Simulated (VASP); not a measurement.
# ZnS (an interface model) in VASP: further runs

ZnS (an interface model) is run at these levels: PBE; tasks: single point.

Everything below comes from runs of VASP 6.6.1. Logs are shortened: lines on timing, memory, paths and dates and some standing lists are left out, and cuts for length are marked.

## 1. The cell of the first run

The cell holds layers of an interface, 16 atoms: a = 3.849 Å, b = 3.849 Å, c = 25.143 Å, α = 90.00°, β = 90.00°, γ = 120.00°.

## 2. Single point, PBE

Contents of INCAR:

```
SYSTEM = ZnS
PREC = Accurate ; ENCUT = 400
EDIFF = 1E-6 ; ISMEAR = 0
SIGMA = 0.03 ; LREAL = .FALSE.
LASPH = .TRUE. ; NELM = 120
ALGO = Normal ; ISIF = 2
LWAVE = .FALSE. ; LCHARG = .TRUE.
GGA = PE ; LELF = .TRUE.
LVHAR = .TRUE. ; NBANDS = 86
GGA_COMPAT = .FALSE.
```

Contents of KPOINTS:

```
regular mesh
0
G
  6 6 2
  0 0 0
```

Contents of POSCAR:

```
ZnS
1.0
    3.8492409307      0.0000000000      0.0000000000
   -1.9246204653      3.3335404312      0.0000000000
    0.0000000000      0.0000000000     25.1431338450
Zn S
8 8
Direct
    0.0000000000      0.0000000000      0.0000000303
    0.3333333333      0.6666666667      0.1250000454
    0.6666666667      0.3333333333      0.2500000604
    0.0000000000      0.0000000000      0.3750000756
    0.3333333333      0.6666666667      0.5000000303
    0.0000000000      0.0000000000      0.6250000454
    0.6666666667      0.3333333333      0.7500000605
    0.3333333333      0.6666666667      0.8750000756
    0.0000000000      0.0000000000      0.0937500315
    0.3333333333      0.6666666667      0.2187500467
    0.6666666667      0.3333333333      0.3437500618
    0.0000000000      0.0000000000      0.4687500768
    0.3333333333      0.6666666667      0.5937500315
    0.0000000000      0.0000000000      0.7187500467
    0.6666666667      0.3333333333      0.8437500618
    0.3333333333      0.6666666667      0.9687500768
```

Potentials or basis: VASP PAW PBE potentials, release 64 (Zn, S).

Started as:

```
$ cat potpaw_PBE.64/Zn/POTCAR potpaw_PBE.64/S/POTCAR > POTCAR
$ mpirun -np 1 vasp_std > vasp.out
```

OUTCAR:

```text
SYSTEM = ZnS
   PREC = Accurate
   ENCUT = 400
   EDIFF = 1E-6
   ISMEAR = 0
   LREAL = .FALSE.
   LASPH = .TRUE.
   NELM = 120
   ISIF = 2
   GGA = PE

 ion  position               nearest neighbor table
   1  0.000  0.000  0.000-  16 2.36  16 2.36  16 2.36   9 2.36
   2  0.333  0.667  0.125-  10 2.36   9 2.36   9 2.36   9 2.36
   3  0.667  0.333  0.250-  11 2.36  10 2.36  10 2.36  10 2.36
   4  0.000  0.000  0.375-  12 2.36  11 2.36  11 2.36  11 2.36
   5  0.333  0.667  0.500-  12 2.36  12 2.36  12 2.36  13 2.36
   6  0.000  0.000  0.625-  14 2.36  13 2.36  13 2.36  13 2.36
[... 8 lines left out ...]
  15  0.667  0.333  0.844-   7 2.36   8 2.36   8 2.36   8 2.36
  16  0.333  0.667  0.969-   1 2.36   1 2.36   1 2.36   8 2.36

  LATTYP: Found a hexagonal cell.
 ALAT       =     3.8492409307
 C/A-ratio  =     6.5319719648

  Lattice vectors:

 A1 = (   3.8492409307,   0.0000000000,   0.0000000000)
 A2 = (  -1.9246204653,   3.3335404312,   0.0000000000)
 A3 = (   0.0000000000,   0.0000000000,  25.1431338450)

Analysis of symmetry for initial positions (statically):
=====================================================================
 Subroutine PRICEL returns:
 Original cell was already a primitive cell.

 Routine SETGRP: Setting up the symmetry group for a
 hexagonal supercell.

 Subroutine GETGRP returns: Found 12 space group operations
 (whereof  6 operations were pure point group operations)
 out of a pool of 24 trial point group operations.

The static configuration has the point symmetry C_3v.
 The point group associated with its full space group is C_6v.

Analysis of symmetry for dynamics (positions and initial velocities):
=====================================================================
 Subroutine PRICEL returns:
 Original cell was already a primitive cell.

 Routine SETGRP: Setting up the symmetry group for a
 hexagonal supercell.

 Subroutine GETGRP returns: Found 12 space group operations
 (whereof  6 operations were pure point group operations)
 out of a pool of 24 trial point group operations.

The dynamic configuration has the point symmetry C_3v.
 The point group associated with its full space group is C_6v.

 Subroutine INISYM returns: Found 12 space group operations
 (whereof  6 operations are pure point group operations),
 and found     1 'primitive' translations

----------------------------------------------------------------------------------------

                                     Primitive cell

  volume of cell :     322.6266

  direct lattice vectors                    reciprocal lattice vectors
     3.849240931  0.000000000  0.000000000     0.259791480  0.149990681  0.000000000
    -1.924620465  3.333540431  0.000000000     0.000000000  0.299981362  0.000000000
     0.000000000  0.000000000 25.143133845     0.000000000  0.000000000  0.039772290

  length of vectors
     3.849240931  3.849240931 25.143133845     0.299981362  0.299981362  0.039772290

  position of ions in fractional coordinates (direct lattice)
     0.000000000  0.000000000  0.000000030
     0.333333333  0.666666667  0.125000045
     0.666666667  0.333333333  0.250000060
     0.000000000  0.000000000  0.375000076
     0.333333333  0.666666667  0.500000030
     0.000000000  0.000000000  0.625000045
[... 8 lines left out ...]
     0.666666667  0.333333333  0.843750062
     0.333333333  0.666666667  0.968750077

  ion indices of the primitive-cell ions
   primitive index   ion index
                 1           1
                 2           2
                 3           3
                 4           4
                 5           5
                 6           6
[... 8 lines left out ...]
                15          15
                16          16

----------------------------------------------------------------------------------------

 KPOINTS: regular mesh

Automatic generation of k-mesh.
 Grid dimensions read from file:
 generate k-points for:    6    6    2

 Generating k-lattice:

  Cartesian coordinates                     Fractional coordinates (reciprocal lattice)
     0.043298580  0.024998447  0.000000000     0.166666667  0.000000000  0.000000000
     0.000000000  0.049996894  0.000000000     0.000000000  0.166666667  0.000000000
     0.000000000  0.000000000  0.019886145     0.000000000  0.000000000  0.500000000

  Length of vectors
     0.049996894  0.049996894  0.019886145

  Shift w.r.t. Gamma in fractional coordinates (k-lattice)
     0.000000000  0.000000000  0.000000000

 Subroutine IBZKPT returns following result:
 ===========================================

 Found     14 irreducible k-points:

 Following reciprocal coordinates:
            Coordinates               Weight
  0.000000  0.000000  0.000000      1.000000
  0.166667  0.000000  0.000000      6.000000
  0.333333  0.000000  0.000000      6.000000
  0.500000  0.000000  0.000000      3.000000
  0.166667  0.166667  0.000000      6.000000
  0.333333  0.166667  0.000000     12.000000
  0.333333  0.333333  0.000000      2.000000
  0.000000  0.000000  0.500000      1.000000
  0.166667  0.000000  0.500000      6.000000
  0.333333  0.000000  0.500000      6.000000
  0.500000  0.000000  0.500000      3.000000
  0.166667  0.166667  0.500000      6.000000
  0.333333  0.166667  0.500000     12.000000
  0.333333  0.333333  0.500000      2.000000
   k-points           NKPTS =     14   k-points in BZ     NKDIM =     14   number of bands    NBANDS=     86
   number of dos      NEDOS =    301   number of ions     NIONS =     16
   total plane-waves  NPLWV = 131712
   dimension x,y,z NGX =    28 NGY =   28 NGZ =  168
   dimension x,y,z NGXF=    56 NGYF=   56 NGZF=  336
   ions per type =               8   8
   NGX,Y,Z   is equivalent  to a cutoff of  12.09, 12.09, 11.11 a.u.
   NGXF,Y,Z  is equivalent  to a cutoff of  24.19, 24.19, 22.22 a.u.
 SYSTEM =  ZnS
   PREC   = accura    normal or accurate (medium, high low for compatibility)
   ISTART =      0    job   : 0-new  1-cont  2-samecut
   ICHARG =      2    charge: 1-file 2-atom 10-const
   ISPIN  =      1    spin polarized calculation?
   LNONCOLLINEAR =      F non collinear calculations
   LSORBIT =      F    spin-orbit coupling
   LASPH  =      T    aspherical Exc in radial PAW
   ENCUT  =  400.0 eV  29.40 Ry    5.42 a.u.   6.28  6.28 41.00*2*pi/ulx,y,z
   NELM   =    120;   NELMIN=  2; NELMDL= -5     # of ELM steps
   EDIFF  = 0.1E-05   stopping-criterion for ELM
   LREAL  =      F    real-space projection
[... 7 lines left out ...]
   TEBEG  =    0.0;   TEEND  =   0.0 temperature during run
   PSTRESS=    0.0 pullay stress
   NELECT =     144.0000    total number of electrons
   NUPDOWN=      -1.0000    fix difference up-down
   EMIN   =  10.00;   EMAX   =-10.00  energy-range for DOS
   EFERMI =   0.00;   METHOD = LEGACY
   ISMEAR =     0;   SIGMA  =   0.03  broadening in eV -4-tet -1-fermi 0-gaus
   EFERMI_NEDOS =   21; number of points for ismear=-14 and -15
   IALGO  =     38    algorithm
   IMIX   =      4    mixing-type and parameters
     AMIX     =   0.40;   BMIX     =  1.00
     AMIX_MAG =   1.60;   BMIX_MAG =  1.00
  volume/ion in A,a.u.               =      20.16       136.07
  Fermi-wavevector in a.u.,A,eV,Ry     =   1.251110  2.364256 21.296885  1.565277
  Thomas-Fermi vector in A             =   2.385073
   LORBIT       =      0    0 simple, 1 ext, 2 COOP (PROOUT), +10 PAW based schemes
   GGA     = PE    functional components
   LHFCALC =     F    Hartree Fock is set to
   AEXX    =    0.0000 exact exchange contribution
   IVDW    =     0    specifies the selected vdW correction
   LEPSILON=     F    determine dielectric tensor
   LRPA    =     F    only Hartree local field effects (RPA)
 non-spin polarized calculation
 Gauss-broadening in eV      SIGMA  =   0.03
  energy-cutoff  :      400.00
  volume of cell :      322.63
 maximum number of plane-waves:      5903
 NGX is ok and might be reduce to    28
   NGX = 13   NGY = 13   NGZ = 83

 number of electron     143.9999841 magnetization

 Free energy of the ion-electron system (eV)
  ---------------------------------------------------
  ext. energy  EPLUGINS =         0.00000000
  ---------------------------------------------------
  free energy    TOTEN  =       -54.78590812 eV

  energy without entropy =      -54.78590812  energy(sigma->0) =      -54.78590812

 E-fermi :   2.0557     XC(G=0):  -9.5256

 val. band max:        1.9124492185   @ k =   0.0000   0.0000   0.0000
 cond. band min:       3.9449333983   @ k =   0.0000   0.0000   0.0000
 fundamental gap:      2.0324841798
 Fermi energy:         2.0556804314

 k-point     1 :       0.0000    0.0000    0.0000
  band No.  band energies     occupation
      1     -11.0834      2.00000
      2     -10.9739      2.00000
      3     -10.9671      2.00000
      4     -10.6795      2.00000
      5     -10.6734      2.00000
      6     -10.3481      2.00000
[... 76 lines left out ...]
     83       8.2814      0.00000
     84       8.2863      0.00000

 k-point     2 :       0.1667    0.0000    0.0000
  band No.  band energies     occupation
      1     -10.9088      2.00000
      2     -10.8076      2.00000
      3     -10.8008      2.00000
      4     -10.5373      2.00000
      5     -10.5312      2.00000
      6     -10.2381      2.00000
[... 1033 lines left out ...]
     83       7.4846      0.00000
     84       7.4846      0.00000

 k-point    14 :       0.3333    0.3333    0.5000
  band No.  band energies     occupation
      1      -9.9799      2.00000
      2      -9.9799      2.00000
      3      -9.9733      2.00000
      4      -9.9732      2.00000
      5      -9.9680      2.00000
      6      -9.9680      2.00000
[... 76 lines left out ...]
     83       8.1448      0.00000
     84       8.1448      0.00000
 [bands above 84 left out]

------------------------ aborting loop because EDIFF is reached ----------------------------------------

  FORCE on cell =-STRESS in cart. coord.  units (eV):
  Direction    XX          YY          ZZ          XY          YZ          ZX
  --------------------------------------------------------------------------------------
  -------------------------------------------------------------------------------------
  Total       -0.3464694     -0.3464694     -0.1827073     -0.0000000      0.0000000      0.0000000
  in kB       -1.7205815     -1.7205815     -0.9073319     -0.0000000      0.0000000      0.0000000
  external PRESSURE =      -1.4494983 kB  Pullay stress =       0.0000000 kB

 VOLUME and BASIS-vectors are now :
 -----------------------------------------------------------------------------
  energy-cutoff  :      400.00
  volume of cell :      322.63
      direct lattice vectors                 reciprocal lattice vectors
     3.849240931  0.000000000  0.000000000     0.259791480  0.149990681  0.000000000
    -1.924620465  3.333540431  0.000000000     0.000000000  0.299981362  0.000000000
     0.000000000  0.000000000 25.143133845     0.000000000  0.000000000  0.039772290

 POSITION                                       TOTAL-FORCE (eV/Angst)
 -----------------------------------------------------------------------------------
      0.00000      0.00000      0.00000        -0.000000      0.000000     -0.005791
     -0.00000      2.22236      3.14289        -0.000000      0.000000      0.006461
      1.92462      1.11118      6.28578        -0.000000      0.000000     -0.001646
      0.00000      0.00000      9.42868        -0.000000     -0.000000     -0.001248
     -0.00000      2.22236     12.57157         0.000000     -0.000000     -0.005791
      0.00000      0.00000     15.71446         0.000000     -0.000000      0.006461
[... 8 lines left out ...]
      1.92462      1.11118     21.21452        -0.000000     -0.000000      0.001191
     -0.00000      2.22236     24.35741         0.000000     -0.000000     -0.023998
 -----------------------------------------------------------------------------------
    total drift:                               -0.000006     -0.000000      0.005913

  FREE ENERGIE OF THE ION-ELECTRON SYSTEM (eV)
  ---------------------------------------------------
  free  energy   TOTEN  =       -54.7859081205 eV

  energy  without entropy=      -54.7859081205  energy(sigma->0) =      -54.78590812
```

It took 9 min on 1 thread of Oxide Virtual Turin-like, shared host; peak memory 0.4 GiB.

What came out:

```yaml
Free_energy: -54.7859 eV
Pressure: -0.1 GPa
Largest_force: 0.027 eV/Å
Band_gap_on_the_k_mesh: 2.03 eV
```

Forces in eV/Å, atoms in the order of the input:
```
Zn   0.000  0.000 -0.006
Zn   0.000  0.000  0.006
Zn   0.000  0.000 -0.002
Zn   0.000  0.000 -0.001
Zn   0.000  0.000 -0.006
Zn   0.000  0.000  0.006
Zn   0.000  0.000 -0.002
Zn   0.000  0.000 -0.001
S    0.000  0.000  0.027
S    0.000  0.000 -0.002
S    0.000  0.000  0.001
S    0.000  0.000 -0.024
S    0.000  0.000  0.027
S    0.000  0.000 -0.002
S    0.000  0.000  0.001
S    0.000  0.000 -0.024
```

Levels at points of the mesh, in eV from the valence-band top:
| k point | band 69 | band 70 | band 71 | band 72 | band 73 | band 74 | band 75 | band 76 |
| --- | --- | --- | --- | --- | --- | --- | --- | --- |
| (0.00, 0.00, 0.00) | -0.14 | -0.01 | 0.00 | 0.00 | 2.03 | 2.84 | 2.91 | 3.19 |
| (0.50, 0.00, 0.00) | -1.06 | -1.06 | -0.98 | -0.84 | 3.30 | 3.38 | 3.69 | 3.85 |
| (0.00, 0.00, 0.50) | -0.04 | -0.04 | -0.04 | -0.04 | 2.33 | 2.33 | 3.20 | 3.20 |
| (0.50, 0.00, 0.50) | -1.08 | -1.08 | -0.90 | -0.90 | 3.43 | 3.43 | 3.61 | 3.61 |

[end of part 1 of 2]
